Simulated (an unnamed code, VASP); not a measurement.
**TaPAu3 in VASP and in the unnamed code**

```xyz
5
Lattice="4.8900 0.0000 0.0000 0.0000 4.8900 0.0000 0.0000 0.0000 5.3354" Properties=species:S:1:pos:R:3 pbc="T T T"
Ta    2.4450    2.4450    2.8869
P     0.0000    0.0000    1.2363
Au    2.4450    2.4450    0.0912
Au    0.0000    2.4450    1.7876
Au    2.4450    0.0000    1.7876
```

Alike in both runs: functional PBE; k mesh 8 × 8 × 8; occupations gaussian, width 0.1 eV; no spin polarisation.

The unnamed code relaxed the structure, and its values are those at the end. VASP's run is a single point on that final structure, the one shown.

|  | VASP | unnamed code |
| --- | --- | --- |
| version | VASP 6.6.1 | unnamed code |
| potentials or method | VASP PAW PBE potentials, release 64 (Ta_pv, P, Au) | scalar-relativistic, plane waves, PAW |
| plane-wave cutoff (eV) | 520 | 420 |
| valence electrons in the cell | 49 | 75 |

VASP gave:

| Quantity | Value |
| --- | --- |
| gap on the k mesh at the Fermi level (eV) | none |
| pressure (GPa) | -0.1 |
| rms of the force components (eV/Å) | 0.005 |

Task: What did the unnamed code give for the same quantities?

Result: gap on the k mesh at the Fermi level (eV): none; pressure (GPa): 0.0; rms of the force components (eV/Å): 0.001.

A gap of «none» marks a metal or a gap that the smearing closes. VASP's potentials hold 49 valence electrons a cell and the unnamed code's 75, so a difference there can come from the potentials and not from the codes.

Neither program's run includes spin-orbit coupling.

Cost of the runs:

|  | VASP | unnamed code |
| --- | --- | --- |
| wall time | not given | 262 s |
| run on | 1 core | 1 thread |
| processor | Intel Xeon Platinum 8488C (Sapphire Rapids) | Arm Neoverse V1 |
| launch command | `mpirun -np 1 vasp_std > vasp.out` | `dft run input.yaml --threads 1 --pin off --max-ram 2560MiB --backend cpu --events-out ev --progress --plain --runs-dir out` |

Each time is that of a single run on a host shared with other jobs, which can slow it. The unnamed code's time covers its whole relaxation, of 5 steps. The unnamed code was a development build.
